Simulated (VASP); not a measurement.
# Cs4I (Pm-3m) in VASP: notebook, part 2 of 2

VASP 6.6.1. The steps go on from the part before.

### 6 Single point, PBE

This run uses another cell than the first one, of 96.16 Å³/atom.

INCAR reads:

```
ALGO = Fast
EDIFF = 1E-6
ENCUT = 520
GGA = PE
ISIF = 2
ISMEAR = 0
LASPH = T
LCHARG = F
LREAL = F
LWAVE = F
NBANDS = 30
NELM = 60
PREC = Accurate
SIGMA = 0.1
```

KPOINTS reads:

```
k-points
0
Gamma
  6 6 6
```

POSCAR reads:

```
Cs4I
1.0
    7.8339818253      0.0000000000      0.0000000000
    0.0000000000      7.8339818253      0.0000000000
    0.0000000000      0.0000000000      7.8339818253
Cs I
4 1
Direct
    0.5000000000      0.5000000000      0.5000000000
    0.5000000000      0.0000000000      0.0000000000
    0.0000000000      0.5000000000      0.0000000000
    0.0000000000      0.0000000000      0.5000000000
    0.0000000000      0.0000000000      0.0000000000
```

Potentials or basis: VASP PAW PBE potentials, release 64 (Cs_sv, I).

Started as:

```sh
> cat potpaw_PBE.64/Cs_sv/POTCAR potpaw_PBE.64/I/POTCAR > POTCAR
> mpirun -np 1 vasp_std > vasp.out
```

OUTCAR:

```text
EDIFF = 1E-6
   ENCUT = 520
   GGA = PE
   ISIF = 2
   ISMEAR = 0
   LASPH = T
   LREAL = F
   NELM = 60
   PREC = Accurate

 ion  position               nearest neighbor table
   1  0.500  0.500  0.500-
   2  0.500  0.000  0.000-
   3  0.000  0.500  0.000-
   4  0.000  0.000  0.500-
   5  0.000  0.000  0.000-

  LATTYP: Found a simple cubic cell.
 ALAT       =     7.8339818253

  Lattice vectors:

 A1 = (   7.8339818253,   0.0000000000,   0.0000000000)
 A2 = (   0.0000000000,   7.8339818253,   0.0000000000)
 A3 = (   0.0000000000,   0.0000000000,   7.8339818253)

Analysis of symmetry for initial positions (statically):
=====================================================================
 Subroutine PRICEL returns:
 Original cell was already a primitive cell.

 Routine SETGRP: Setting up the symmetry group for a
 simple cubic supercell.

 Subroutine GETGRP returns: Found 48 space group operations
 (whereof 48 operations were pure point group operations)
 out of a pool of 48 trial point group operations.

The static configuration has the point symmetry O_h .

Analysis of symmetry for dynamics (positions and initial velocities):
=====================================================================
 Subroutine PRICEL returns:
 Original cell was already a primitive cell.

 Routine SETGRP: Setting up the symmetry group for a
 simple cubic supercell.

 Subroutine GETGRP returns: Found 48 space group operations
 (whereof 48 operations were pure point group operations)
 out of a pool of 48 trial point group operations.

The dynamic configuration has the point symmetry O_h .

 Subroutine INISYM returns: Found 48 space group operations
 (whereof 48 operations are pure point group operations),
 and found     1 'primitive' translations

----------------------------------------------------------------------------------------

                                     Primitive cell

  volume of cell :     480.7814

  direct lattice vectors                    reciprocal lattice vectors
     7.833981825  0.000000000  0.000000000     0.127649007  0.000000000  0.000000000
     0.000000000  7.833981825  0.000000000     0.000000000  0.127649007  0.000000000
     0.000000000  0.000000000  7.833981825     0.000000000  0.000000000  0.127649007

  length of vectors
     7.833981825  7.833981825  7.833981825     0.127649007  0.127649007  0.127649007

  position of ions in fractional coordinates (direct lattice)
     0.500000000  0.500000000  0.500000000
     0.500000000  0.000000000  0.000000000
     0.000000000  0.500000000  0.000000000
     0.000000000  0.000000000  0.500000000
     0.000000000  0.000000000  0.000000000

  ion indices of the primitive-cell ions
   primitive index   ion index
                 1           1
                 2           2
                 3           3
                 4           4
                 5           5

----------------------------------------------------------------------------------------

 KPOINTS: k-points

Automatic generation of k-mesh.
 Grid dimensions read from file:
 generate k-points for:    6    6    6

 Generating k-lattice:

  Cartesian coordinates                     Fractional coordinates (reciprocal lattice)
     0.021274834  0.000000000  0.000000000     0.166666667  0.000000000  0.000000000
     0.000000000  0.021274834  0.000000000     0.000000000  0.166666667  0.000000000
     0.000000000  0.000000000  0.021274834     0.000000000  0.000000000  0.166666667

  Length of vectors
     0.021274834  0.021274834  0.021274834

  Shift w.r.t. Gamma in fractional coordinates (k-lattice)
     0.000000000  0.000000000  0.000000000

 Subroutine IBZKPT returns following result:
 ===========================================

 Found     20 irreducible k-points:

 Following reciprocal coordinates:
            Coordinates               Weight
  0.000000  0.000000  0.000000      1.000000
  0.166667  0.000000  0.000000      6.000000
  0.333333  0.000000  0.000000      6.000000
  0.500000  0.000000  0.000000      3.000000
  0.166667  0.166667  0.000000     12.000000
  0.333333  0.166667  0.000000     24.000000
[... 12 lines left out ...]
  0.500000  0.500000  0.333333      6.000000
  0.500000  0.500000  0.500000      1.000000
   k-points           NKPTS =     20   k-points in BZ     NKDIM =     20   number of bands    NBANDS=     30
   number of dos      NEDOS =    301   number of ions     NIONS =      5
   total plane-waves  NPLWV = 216000
   dimension x,y,z NGX =    60 NGY =   60 NGZ =   60
   dimension x,y,z NGXF=   120 NGYF=  120 NGZF=  120
   ions per type =               4   1
   NGX,Y,Z   is equivalent  to a cutoff of  12.73, 12.73, 12.73 a.u.
   NGXF,Y,Z  is equivalent  to a cutoff of  25.47, 25.47, 25.47 a.u.
 SYSTEM =  unknown system
   PREC   = accura    normal or accurate (medium, high low for compatibility)
   ISTART =      0    job   : 0-new  1-cont  2-samecut
   ICHARG =      2    charge: 1-file 2-atom 10-const
   ISPIN  =      1    spin polarized calculation?
   LNONCOLLINEAR =      F non collinear calculations
   LSORBIT =      F    spin-orbit coupling
   LASPH  =      T    aspherical Exc in radial PAW
   ENCUT  =  520.0 eV  38.22 Ry    6.18 a.u.  14.57 14.57 14.57*2*pi/ulx,y,z
   NELM   =     60;   NELMIN=  2; NELMDL= -5     # of ELM steps
   EDIFF  = 0.1E-05   stopping-criterion for ELM
   LREAL  =      F    real-space projection
   EDIFFG = 0.1E-04   stopping-criterion for IOM
   NSW    =      0    number of steps for IOM
   IBRION =     -1    ionic relax: 0-MD 1-quasi-New 2-CG
   NFREE  =      0    steps in history (QN), initial steepest desc. (CG)
   ISIF   =      2    stress and relaxation
   ISYM   =      2    0-nonsym 1-usesym 2-fastsym
   POTIM  = 0.5000    time-step for ionic-motion
   TEBEG  =    0.0;   TEEND  =   0.0 temperature during run
   PSTRESS=    0.0 pullay stress
   NELECT =      43.0000    total number of electrons
   NUPDOWN=      -1.0000    fix difference up-down
   EMIN   =  10.00;   EMAX   =-10.00  energy-range for DOS
   EFERMI =   0.00;   METHOD = LEGACY
   ISMEAR =     0;   SIGMA  =   0.10  broadening in eV -4-tet -1-fermi 0-gaus
   EFERMI_NEDOS =   21; number of points for ismear=-14 and -15
   IALGO  =     68    algorithm
   IMIX   =      4    mixing-type and parameters
     AMIX     =   0.40;   BMIX     =  1.00
     AMIX_MAG =   1.60;   BMIX_MAG =  1.00
  volume/ion in A,a.u.               =      96.16       648.89
  Fermi-wavevector in a.u.,A,eV,Ry     =   0.732119  1.383505  7.292701  0.535998
  Thomas-Fermi vector in A             =   1.824504
   LORBIT       =      0    0 simple, 1 ext, 2 COOP (PROOUT), +10 PAW based schemes
   GGA     = PE    functional components
   LHFCALC =     F    Hartree Fock is set to
   AEXX    =    0.0000 exact exchange contribution
   IVDW    =     0    specifies the selected vdW correction
   LEPSILON=     F    determine dielectric tensor
   LRPA    =     F    only Hartree local field effects (RPA)
 non-spin polarized calculation
 RMM-DIIS sequential band-by-band and
 Gauss-broadening in eV      SIGMA  =   0.10
  energy-cutoff  :      520.00
  volume of cell :      480.78
 maximum number of plane-waves:     13037
 NGX is ok and might be reduce to    60

 number of electron      42.9999988 magnetization

 Free energy of the ion-electron system (eV)
  ---------------------------------------------------
  ext. energy  EPLUGINS =         0.00000000
  ---------------------------------------------------
  free energy    TOTEN  =        -7.82858164 eV

  energy without entropy =       -7.81229202  energy(sigma->0) =       -7.82043683

 E-fermi :   1.0755     XC(G=0):  -5.6537

 val. band max:        1.0612815803   @ k =   0.3333   0.1667   0.1667
 cond. band min:       1.1370045898   @ k =   0.5000   0.5000   0.0000
 fundamental gap:      0.0757230094
 Fermi energy:         1.0754897166

 k-point     1 :       0.0000    0.0000    0.0000
  band No.  band energies     occupation
      1     -22.8487      2.00000
      2     -22.8428      2.00000
      3     -22.8428      2.00000
      4     -22.8185      2.00000
      5     -12.8028      2.00000
      6      -9.7287      2.00000
[... 649 lines left out ...]
     29       3.2910      0.00000
     30       3.3261      0.00000

------------------------ aborting loop because EDIFF is reached ----------------------------------------

  FORCE on cell =-STRESS in cart. coord.  units (eV):
  Direction    XX          YY          ZZ          XY          YZ          ZX
  --------------------------------------------------------------------------------------
  -------------------------------------------------------------------------------------
  Total        0.0121996      0.0121996      0.0121996     -0.0000000     -0.0000000      0.0000000
  in kB        0.0406544      0.0406544      0.0406544     -0.0000000     -0.0000000      0.0000000
  external PRESSURE =       0.0406544 kB  Pullay stress =       0.0000000 kB

 VOLUME and BASIS-vectors are now :
 -----------------------------------------------------------------------------
  energy-cutoff  :      520.00
  volume of cell :      480.78
      direct lattice vectors                 reciprocal lattice vectors
     7.833981825  0.000000000  0.000000000     0.127649007  0.000000000  0.000000000
     0.000000000  7.833981825  0.000000000     0.000000000  0.127649007  0.000000000
     0.000000000  0.000000000  7.833981825     0.000000000  0.000000000  0.127649007

 POSITION                                       TOTAL-FORCE (eV/Angst)
 -----------------------------------------------------------------------------------
      3.91699      3.91699      3.91699         0.000000      0.000000      0.000000
      3.91699      0.00000      0.00000         0.000000      0.000000      0.000000
      0.00000      3.91699      0.00000         0.000000      0.000000      0.000000
      0.00000      0.00000      3.91699         0.000000      0.000000      0.000000
      0.00000      0.00000      0.00000         0.000000      0.000000      0.000000
 -----------------------------------------------------------------------------------
    total drift:                                0.000000     -0.000000     -0.000000

  FREE ENERGIE OF THE ION-ELECTRON SYSTEM (eV)
  ---------------------------------------------------
  free  energy   TOTEN  =        -7.8285816370 eV

  energy  without entropy=       -7.8122920200  energy(sigma->0) =       -7.82043683
```

stdout:

```text
POSCAR found type information on POSCAR CsI
 POSCAR found :  2 types and       5 ions
 scaLAPACK will be used
 LDA part: xc-table for (Slater+PW92), standard interpolation
 POSCAR, INCAR and KPOINTS ok, starting setup
 FFT: planning ... GRIDC
 FFT: planning ... GRID_SOFT
 FFT: planning ... GRID
 WAVECAR not read
 entering main loop
WARNING in EDDRMM: call to ZHEGV failed, returncode =   6  3     21
```

Run time: 12 min. Hardware: 1 thread of Oxide Virtual Turin-like, shared host; peak memory 0.61 GiB.

What came out:

| Item | Value |
| --- | --- |
| Free energy | -7.8286 eV |
| Pressure | 0.0 GPa |
| Band gap on the k mesh | zero (an odd number of electrons rules out a gap without spin polarisation) |

Caveat: spin-orbit coupling is left out, which moves the levels of the heavy elements.

### 7 The runs side by side

| cell | further INCAR settings | gap on the mesh (eV) | pressure (GPa) |
| --- | --- | --- | --- |
| a = 7.507 Å, 5 atoms | ALGO = Fast; EDIFF = 1e-06; NBANDS = 30 | none | 0.6 |
| a = 7.592 Å, 5 atoms | ALGO = Fast; EDIFF = 1e-07; NBANDS = 30 | none | 0.4 |
| a = 7.674 Å, 5 atoms | ALGO = Fast; EDIFF = 1e-06; NBANDS = 30 | none | 0.3 |
| a = 7.755 Å, 5 atoms | ALGO = Fast; EDIFF = 1e-06; NBANDS = 30 | none | 0.1 |
| a = 7.834 Å, 5 atoms | ALGO = Fast; EDIFF = 1e-06; NBANDS = 30 | none | 0.0 |

Alike in all rows: task single point; level PBE; potentials or basis VASP PAW PBE potentials, release 64 (Cs_sv, I); no spin polarisation; k mesh 6 × 6 × 6; cutoff (eV) 520; smearing gaussian 0.1 eV.

Caveats: spin-orbit coupling is left out, which moves the levels of the heavy elements.

Total energies depend on the potentials used, so only differences within one code and one set of settings carry meaning.

The gap in the log of VASP goes by the Fermi energy; the results here count the filled bands.